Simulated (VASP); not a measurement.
# Ta2SN4 (P-1) in VASP: single point with PBE

Aim: the single point of Ta2SN4 with PBE.

All numbers are computed with VASP 6.6.1; they aren't measurements. Logs are shortened: lines on timing, memory, paths and dates and some standing lists are left out, and cuts for length are marked.

## Step 1: The cell of the first run

The typed cell holds 7 atoms: a = 3.092 Å, b = 5.483 Å, c = 6.212 Å, α = 103.93°, β = 89.97°, γ = 90.03°.

The cell was generated, and may not be a known phase.

## Step 2: Single point, PBE

The input, INCAR:

```
  PREC = Accurate
  ENCUT = 600
  EDIFF = 1E-6
  ISMEAR = 0
  SIGMA = 0.15
  LREAL = False
  LASPH = True
  NELM = 120
  ALGO = Normal
  ISIF = 2
  LWAVE = False
  LCHARG = False
  GGA = PE
  NBANDS = 33
  GGA_COMPAT = False
```

The input, KPOINTS:

```
Automatic mesh
0
Gamma
  4 2 2
```

The input, POSCAR:

```
Ta2SN4
1.0
    3.0921460870     -0.0409981471      0.0012623346
    0.0677937425      5.2648613137     -1.5285697568
    0.0037636562      0.2445460726      6.2069146732
Ta S N
2 1 4
Direct
    0.0000000000      0.5000000000      0.5000000000
    0.5000000000      0.0000000000      0.5000000000
    0.0000000000      0.0000000000      0.0000000000
    0.5002126275      0.6303554185      0.3380825787
    0.4997873725      0.3696445815      0.6619174213
   -0.0002714647      0.8902488133      0.6923627532
    1.0002714647      0.1097511867      0.3076372468
```

Potentials or basis: VASP PAW PBE potentials, release 64 (Ta_pv, S, N).

On the command line:

```sh
$ cat potpaw_PBE.64/Ta_pv/POTCAR potpaw_PBE.64/S/POTCAR potpaw_PBE.64/N/POTCAR > POTCAR
$ mpirun -np 1 vasp_std > vasp.out
```

OUTCAR:

```text
PREC = Accurate
   ENCUT = 600
   EDIFF = 1E-6
   ISMEAR = 0
   LREAL = False
   LASPH = True
   NELM = 120
   ISIF = 2
   GGA = PE

 ion  position               nearest neighbor table
   1  0.000  0.500  0.500-   4 2.06   5 2.06   5 2.06   4 2.06   7 2.19   6 2.19   2 3.15   2 3.15
                             2 3.15   2 3.15
   2  0.500  0.000  0.500-   4 2.03   5 2.03   7 2.13   6 2.13   7 2.13   6 2.13   1 3.15   1 3.15
                             1 3.15   1 3.15
   3  0.000  0.000  0.000-   6 1.86   7 1.86
   4  0.500  0.630  0.338-   2 2.03   1 2.06   1 2.06
   5  0.500  0.370  0.662-   2 2.03   1 2.06   1 2.06
   6  1.000  0.890  0.692-   3 1.86   2 2.13   2 2.13   1 2.19
   7  0.000  0.110  0.308-   3 1.86   2 2.13   2 2.13   1 2.19

  LATTYP: Found a triclinic cell.
 ALAT       =     6.2117313776
 B/A-ratio  =     1.1636227393
 C/A-ratio  =     0.4978351345
 COS(alpha) =     0.0000579837
 COS(beta)  =     0.0004917960
 COS(gamma) =     0.6767545041

  Lattice vectors:

 A1 = (  -0.0037636562,  -0.2445460726,  -6.2069146732)
 A2 = (  -0.0715573987,  -5.5094073863,  -4.6783449164)
 A3 = (  -3.0921460870,   0.0409981471,  -0.0012623346)

Analysis of symmetry for initial positions (statically):
=====================================================================
 Subroutine PRICEL returns:
 Original cell was already a primitive cell.

 Routine SETGRP: Setting up the symmetry group for a
 triclinic supercell.

 Subroutine GETGRP returns: Found  2 space group operations
 (whereof  2 operations were pure point group operations)
 out of a pool of  2 trial point group operations.

The static configuration has the point symmetry S_2 .

Analysis of symmetry for dynamics (positions and initial velocities):
=====================================================================
 Subroutine PRICEL returns:
 Original cell was already a primitive cell.

 Routine SETGRP: Setting up the symmetry group for a
 triclinic supercell.

 Subroutine GETGRP returns: Found  2 space group operations
 (whereof  2 operations were pure point group operations)
 out of a pool of  2 trial point group operations.

The dynamic configuration has the point symmetry S_2 .

 Subroutine INISYM returns: Found  2 space group operations
 (whereof  2 operations are pure point group operations),
 and found     1 'primitive' translations

----------------------------------------------------------------------------------------

                                     Primitive cell

  volume of cell :     102.2202

  direct lattice vectors                    reciprocal lattice vectors
     3.092146087 -0.040998147  0.001262335     0.323344672 -0.004172786 -0.000031661
     0.067793743  5.264861314 -1.528569757     0.002492470  0.187758250 -0.007398994
     0.003763656  0.244546073  6.206914673     0.000548057  0.046239858  0.159288505

  length of vectors
     3.092418126  5.482689682  6.211731378     0.323371598  0.187920510  0.165865164

  position of ions in fractional coordinates (direct lattice)
     0.000000000  0.500000000  0.500000000
     0.500000000  0.000000000  0.500000000
     0.000000000  0.000000000  0.000000000
     0.500212627  0.630355419  0.338082579
     0.499787373  0.369644581  0.661917421
     0.999728535  0.890248813  0.692362753
     0.000271465  0.109751187  0.307637247

  ion indices of the primitive-cell ions
   primitive index   ion index
                 1           1
                 2           2
                 3           3
                 4           4
                 5           5
                 6           6
                 7           7

----------------------------------------------------------------------------------------

 KPOINTS: Automatic mesh

Automatic generation of k-mesh.
 Grid dimensions read from file:
 generate k-points for:    4    2    2

 Generating k-lattice:

  Cartesian coordinates                     Fractional coordinates (reciprocal lattice)
     0.080836168 -0.001043197 -0.000007915     0.250000000  0.000000000  0.000000000
     0.001246235  0.093879125 -0.003699497    -0.000000000  0.500000000  0.000000000
     0.000274029  0.023119929  0.079644253     0.000000000 -0.000000000  0.500000000

  Length of vectors
     0.080842899  0.093960255  0.082932582

  Shift w.r.t. Gamma in fractional coordinates (k-lattice)
     0.000000000  0.000000000  0.000000000

 Subroutine IBZKPT returns following result:
 ===========================================

 Found     12 irreducible k-points:

 Following reciprocal coordinates:
            Coordinates               Weight
  0.000000  0.000000  0.000000      1.000000
  0.250000  0.000000  0.000000      2.000000
  0.500000  0.000000  0.000000      1.000000
  0.000000  0.500000 -0.000000      1.000000
  0.250000  0.500000 -0.000000      2.000000
  0.500000  0.500000 -0.000000      1.000000
  0.000000 -0.000000  0.500000      1.000000
  0.250000 -0.000000  0.500000      2.000000
  0.500000 -0.000000  0.500000      1.000000
  0.000000  0.500000  0.500000      1.000000
  0.250000  0.500000  0.500000      2.000000
  0.500000  0.500000  0.500000      1.000000
   k-points           NKPTS =     12   k-points in BZ     NKDIM =     12   number of bands    NBANDS=     33
   number of dos      NEDOS =    301   number of ions     NIONS =      7
   total plane-waves  NPLWV =  67200
   dimension x,y,z NGX =    28 NGY =   48 NGZ =   50
   dimension x,y,z NGXF=    56 NGYF=   96 NGZF=  100
   ions per type =               2   1   4
   NGX,Y,Z   is equivalent  to a cutoff of  15.05, 14.55, 13.38 a.u.
   NGXF,Y,Z  is equivalent  to a cutoff of  30.11, 29.11, 26.76 a.u.
 SYSTEM =  unknown system
   PREC   = accura    normal or accurate (medium, high low for compatibility)
   ISTART =      0    job   : 0-new  1-cont  2-samecut
   ICHARG =      2    charge: 1-file 2-atom 10-const
   ISPIN  =      1    spin polarized calculation?
   LNONCOLLINEAR =      F non collinear calculations
   LSORBIT =      F    spin-orbit coupling
   LASPH  =      T    aspherical Exc in radial PAW
   ENCUT  =  600.0 eV  44.10 Ry    6.64 a.u.   6.18 10.95 12.41*2*pi/ulx,y,z
   NELM   =    120;   NELMIN=  2; NELMDL= -5     # of ELM steps
   EDIFF  = 0.1E-05   stopping-criterion for ELM
   LREAL  =      F    real-space projection
   EDIFFG = 0.1E-04   stopping-criterion for IOM
   NSW    =      0    number of steps for IOM
   IBRION =     -1    ionic relax: 0-MD 1-quasi-New 2-CG
   NFREE  =      0    steps in history (QN), initial steepest desc. (CG)
   ISIF   =      2    stress and relaxation
   ISYM   =      2    0-nonsym 1-usesym 2-fastsym
   POTIM  = 0.5000    time-step for ionic-motion
   TEBEG  =    0.0;   TEEND  =   0.0 temperature during run
   PSTRESS=    0.0 pullay stress
   NELECT =      48.0000    total number of electrons
   NUPDOWN=      -1.0000    fix difference up-down
   EMIN   =  10.00;   EMAX   =-10.00  energy-range for DOS
   EFERMI =   0.00;   METHOD = LEGACY
   ISMEAR =     0;   SIGMA  =   0.15  broadening in eV -4-tet -1-fermi 0-gaus
   EFERMI_NEDOS =   21; number of points for ismear=-14 and -15
   IALGO  =     38    algorithm
   IMIX   =      4    mixing-type and parameters
     AMIX     =   0.40;   BMIX     =  1.00
     AMIX_MAG =   1.60;   BMIX_MAG =  1.00
  volume/ion in A,a.u.               =      14.60        98.55
  Fermi-wavevector in a.u.,A,eV,Ry     =   1.272457  2.404595 22.029821  1.619146
  Thomas-Fermi vector in A             =   2.405334
   LORBIT       =      0    0 simple, 1 ext, 2 COOP (PROOUT), +10 PAW based schemes
   GGA     = PE    functional components
   LHFCALC =     F    Hartree Fock is set to
   AEXX    =    0.0000 exact exchange contribution
   IVDW    =     0    specifies the selected vdW correction
   LEPSILON=     F    determine dielectric tensor
   LRPA    =     F    only Hartree local field effects (RPA)
 non-spin polarized calculation
 Gauss-broadening in eV      SIGMA  =   0.15
  energy-cutoff  :      600.00
  volume of cell :      102.22
 maximum number of plane-waves:      3442
 NGX is ok and might be reduce to    28

 number of electron      48.0000002 magnetization

 Free energy of the ion-electron system (eV)
  ---------------------------------------------------
  ext. energy  EPLUGINS =         0.00000000
  ---------------------------------------------------
  free energy    TOTEN  =       -62.67562739 eV

  energy without entropy =      -62.65459716  energy(sigma->0) =      -62.66511228

 E-fermi :   3.0466     XC(G=0): -10.2729

 val. band max:        3.0286613141   @ k =   0.5000  -0.0000   0.5000
 cond. band min:       3.2658893503   @ k =   0.5000   0.0000   0.0000
 fundamental gap:      0.2372280361
 Fermi energy:         3.0466255526

 k-point     1 :       0.0000    0.0000    0.0000
  band No.  band energies     occupation
      1     -32.0923      2.00000
      2     -31.7679      2.00000
      3     -31.6660      2.00000
      4     -31.6045      2.00000
      5     -31.4612      2.00000
      6     -31.4289      2.00000
[... 25 lines left out ...]
     32       9.9377      0.00000
     33      10.0704      0.00000

 k-point     2 :       0.2500    0.0000    0.0000
  band No.  band energies     occupation
      1     -31.9759      2.00000
      2     -31.8352      2.00000
      3     -31.7181      2.00000
      4     -31.6984      2.00000
      5     -31.6555      2.00000
      6     -31.5161      2.00000
[... 25 lines left out ...]
     32       9.4140      0.00000
     33       9.9786      0.00000

 k-point     3 :       0.5000    0.0000    0.0000
  band No.  band energies     occupation
      1     -32.0525      2.00000
      2     -31.9590      2.00000
      3     -31.7549      2.00000
      4     -31.7267      2.00000
      5     -31.6495      2.00000
      6     -31.6116      2.00000
[... 25 lines left out ...]
     32       9.8146      0.00000
     33      10.4631      0.00000

 k-point     4 :       0.0000    0.5000   -0.0000
  band No.  band energies     occupation
      1     -31.8087      2.00000
      2     -31.8072      2.00000
      3     -31.6989      2.00000
      4     -31.6915      2.00000
      5     -31.5778      2.00000
      6     -31.4565      2.00000
[... 25 lines left out ...]
     32       9.4300      0.00000
     33       9.8226      0.00000

 k-point     5 :       0.2500    0.5000   -0.0000
  band No.  band energies     occupation
      1     -31.9363      2.00000
      2     -31.8838      2.00000
      3     -31.7030      2.00000
      4     -31.6834      2.00000
      5     -31.6306      2.00000
      6     -31.5635      2.00000
[... 25 lines left out ...]
     32       8.9959      0.00000
     33      10.4354      0.00000

 k-point     6 :       0.5000    0.5000   -0.0000
  band No.  band energies     occupation
      1     -32.1408      2.00000
      2     -32.0777      2.00000
      3     -31.6783      2.00000
      4     -31.6737      2.00000
      5     -31.5928      2.00000
      6     -31.5746      2.00000
[... 25 lines left out ...]
     32       9.7444      0.00000
     33      10.1356      0.00000

 k-point     7 :       0.0000   -0.0000    0.5000
  band No.  band energies     occupation
      1     -32.0923      2.00000
      2     -31.7680      2.00000
      3     -31.6660      2.00000
      4     -31.6045      2.00000
      5     -31.4612      2.00000
      6     -31.4289      2.00000
[... 25 lines left out ...]
     32       8.8922      0.00000
     33       9.7309      0.00000

 k-point     8 :       0.2500   -0.0000    0.5000
  band No.  band energies     occupation
      1     -31.9759      2.00000
      2     -31.8352      2.00000
      3     -31.7182      2.00000
      4     -31.6984      2.00000
      5     -31.6555      2.00000
      6     -31.5160      2.00000
[... 25 lines left out ...]
     32       9.5809      0.00000
     33      10.0235      0.00000

 k-point     9 :       0.5000   -0.0000    0.5000
  band No.  band energies     occupation
      1     -32.0525      2.00000
      2     -31.9589      2.00000
      3     -31.7549      2.00000
      4     -31.7267      2.00000
      5     -31.6495      2.00000
      6     -31.6116      2.00000
[... 25 lines left out ...]
     32       9.5289      0.00000
     33      10.0927      0.00000

 k-point    10 :       0.0000    0.5000    0.5000
  band No.  band energies     occupation
      1     -31.8087      2.00000
      2     -31.8073      2.00000
      3     -31.6989      2.00000
      4     -31.6915      2.00000
      5     -31.5778      2.00000
      6     -31.4565      2.00000
[... 25 lines left out ...]
     32       9.2763      0.00000
     33       9.5159      0.00000

 k-point    11 :       0.2500    0.5000    0.5000
  band No.  band energies     occupation
      1     -31.9363      2.00000
      2     -31.8839      2.00000
      3     -31.7031      2.00000
      4     -31.6834      2.00000
      5     -31.6306      2.00000
      6     -31.5635      2.00000
[... 25 lines left out ...]
     32       9.9739      0.00000
     33      10.1179      0.00000

 k-point    12 :       0.5000    0.5000    0.5000
  band No.  band energies     occupation
      1     -32.1408      2.00000
      2     -32.0776      2.00000
      3     -31.6783      2.00000
      4     -31.6738      2.00000
      5     -31.5928      2.00000
      6     -31.5746      2.00000
[... 25 lines left out ...]
     32      10.1881      0.00000
     33      10.5714      0.00000

------------------------ aborting loop because EDIFF is reached ----------------------------------------

  FORCE on cell =-STRESS in cart. coord.  units (eV):
  Direction    XX          YY          ZZ          XY          YZ          ZX
  --------------------------------------------------------------------------------------
  -------------------------------------------------------------------------------------
  Total        0.3553767      0.2607462      0.1542318      0.0284632     -0.2361920     -0.0156178
  in kB        5.5700987      4.0868800      2.4173959      0.4461265     -3.7020228     -0.2447904
  external PRESSURE =       4.0247916 kB  Pullay stress =       0.0000000 kB

 VOLUME and BASIS-vectors are now :
 -----------------------------------------------------------------------------
  energy-cutoff  :      600.00
  volume of cell :      102.22
      direct lattice vectors                 reciprocal lattice vectors
     3.092146087 -0.040998147  0.001262335     0.323344672 -0.004172786 -0.000031661
     0.067793743  5.264861314 -1.528569757     0.002492470  0.187758250 -0.007398994
     0.003763656  0.244546073  6.206914673     0.000548057  0.046239858  0.159288505

 POSITION                                       TOTAL-FORCE (eV/Angst)
 -----------------------------------------------------------------------------------
      0.03578      2.75470      2.33917        -0.000000     -0.000000      0.000000
      1.54795      0.10177      3.10409        -0.000000     -0.000000      0.000000
      0.00000      0.00000      0.00000         0.000000     -0.000000      0.000000
      1.59074      3.38090      1.13554        -0.000149     -0.012220     -0.080725
      1.57297      2.08751      3.54407         0.000149      0.012220      0.080725
      3.15427      4.81536      2.93789         0.003759      0.014822      0.087859
      0.00944      0.65305      1.74172        -0.003759     -0.014822     -0.087859
 -----------------------------------------------------------------------------------
    total drift:                                0.000000      0.000000      0.000000

  FREE ENERGIE OF THE ION-ELECTRON SYSTEM (eV)
  ---------------------------------------------------
  free  energy   TOTEN  =       -62.6756273927 eV

  energy  without entropy=      -62.6545971605  energy(sigma->0) =      -62.66511228
```

Wall time 70 s (1 thread of Intel Xeon 8481C, shared host); peak memory 0.27 GiB.

Results:

```
Free energy            : -62.6756 eV
Pressure               : 0.4 GPa
Largest force          : 0.089 eV/Å
Band gap on the k mesh : zero (bands 24 and 25 overlap by 0.78 eV)
```

Forces in eV/Å, atoms in the order of the input:
```
Ta   0.000  0.000  0.000
Ta   0.000  0.000  0.000
S    0.000  0.000  0.000
N    0.000 -0.012 -0.081
N    0.000  0.012  0.081
N    0.004  0.015  0.088
N   -0.004 -0.015 -0.088
```

Levels at points of the mesh, in eV from the Fermi level:
```
           k point  band 21  band 22  band 23  band 24  band 25  band 26  band 27  band 28
(0.00, 0.00, 0.00)    -1.21    -0.26    -0.22     0.54     1.27     1.78     1.91     2.01
(0.50, 0.00, 0.00)    -2.12    -1.32    -1.23    -1.17     0.22     2.27     3.02     3.09
(0.00, 0.50, 0.00)    -2.03    -1.22    -0.41    -0.21     1.37     1.43     2.41     3.51
(0.50, 0.50, 0.00)    -1.39    -1.14    -0.65    -0.60    -0.24     0.84     2.77     3.74
(0.00, 0.00, 0.50)    -1.29    -0.28    -0.15    -0.11     0.89     0.98     1.78     2.10
(0.50, 0.00, 0.50)    -2.16    -1.77    -0.48    -0.16    -0.02     1.73     3.03     3.68
(0.00, 0.50, 0.50)    -1.28    -1.26    -0.74    -0.23     1.01     1.30     2.61     3.15
(0.50, 0.50, 0.50)    -1.51    -1.49    -0.81    -0.15     0.57     1.56     2.47     3.74
```

Caveat: the k points lie up to 0.59 Å⁻¹ apart, too coarse for converged energies and pressures of a metal; spin-orbit coupling is left out, which moves the levels of the heavy elements.

The gap in the log of VASP goes by the Fermi energy; the results here count the filled bands.